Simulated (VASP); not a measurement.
The system is W3C2.

```
W C
1.0
     2.73254    1.57763    4.97364
    -2.73254    1.57763    4.97364
     0.00000   -3.15527    4.97364
W C
6 4
Direct
  0.05625 0.44375 0.75000
  0.75000 0.05625 0.44375
  0.44375 0.75000 0.05625
  0.94375 0.55625 0.25000
  0.25000 0.94375 0.55625
  0.55625 0.25000 0.94375
  0.85218 0.85218 0.85218
  0.64782 0.64782 0.64782
  0.14782 0.14782 0.14782
  0.35218 0.35218 0.35218
```

| Item | Value |
| --- | --- |
| Program | VASP 6.6.1 |
| Task | relaxation of cell and atoms |
| Functional | PBE |
| Potentials or basis | VASP PAW PBE potentials, release 64 (W_sv, C) |
| Cutoff | 600 eV |
| k mesh | 6 × 6 × 6 |
| Occupations | gaussian, width 0.1 eV |
| Spin | no spin polarisation |

At the start: pressure -18.0 GPa; volume 12.86 Å³/atom.

Problem. How do energy, volume and symmetry change on relaxing?

Solution. Over 13 steps the energy falls by 139.3 meV/atom and the volume is 11.87 Å³/atom (-7.7 %); space group R-3c (No. 167, to 0.1 Å) before and after.

The path:
| step | energy change (eV) | largest force (eV/Å) | pressure (GPa) | volume (Å³) |
| --- | --- | --- | --- | --- |
| 1 | 0.0000 | 1.1718 | -17.98 | 128.65 |
| 2 | 2.3758 | 1.7041 | 69.99 | 103.59 |
| 3 | -0.5643 | 1.2749 | 1.30 | 120.35 |
| 4 | -0.5663 | 1.2782 | 2.46 | 119.93 |
| 5 | -0.9759 | 0.8278 | 2.06 | 119.26 |
| 6 | -1.2221 | 0.0800 | 2.01 | 118.24 |
| 7 | -1.2965 | 0.3036 | -6.05 | 120.87 |
| 8 | -1.2999 | 0.2454 | -4.65 | 120.38 |
| 9 | -1.3689 | 0.2566 | -1.65 | 119.26 |
| 10 | -1.3848 | 0.2429 | 0.69 | 118.43 |
| 11 | -1.3918 | 0.1086 | 0.19 | 118.63 |
| 12 | -1.3925 | 0.0471 | -0.01 | 118.72 |
| 13 | -1.3931 | 0.0319 | 0.05 | 118.71 |

Final structure:
```yaml
crystal:
  lattice:
    - [2.58239, 1.49095, 5.13850]
    - [-2.58239, 1.49095, 5.13850]
    - [0.00000, -2.98189, 5.13850]
  atoms:
    - { symbol: W, position: [0.07675, 0.42325, 0.75000] }
    - { symbol: W, position: [0.75000, 0.07675, 0.42325] }
    - { symbol: W, position: [0.42325, 0.75000, 0.07675] }
    - { symbol: W, position: [0.92325, 0.57675, 0.25000] }
    - { symbol: W, position: [0.25000, 0.92325, 0.57675] }
    - { symbol: W, position: [0.57675, 0.25000, 0.92325] }
    - { symbol: C, position: [0.83862, 0.83862, 0.83862] }
    - { symbol: C, position: [0.66138, 0.66138, 0.66138] }
    - { symbol: C, position: [0.16138, 0.16138, 0.16138] }
    - { symbol: C, position: [0.33862, 0.33862, 0.33862] }
```

Timing: the PBE cell relaxation behind this (10 atoms in its input) took 66 min of wall time on one MPI rank of Intel Xeon 6975P-C (Granite Rapids). Command: `mpirun -np 1 vasp_std > vasp.out`. The host was shared with other jobs, which can slow a run.
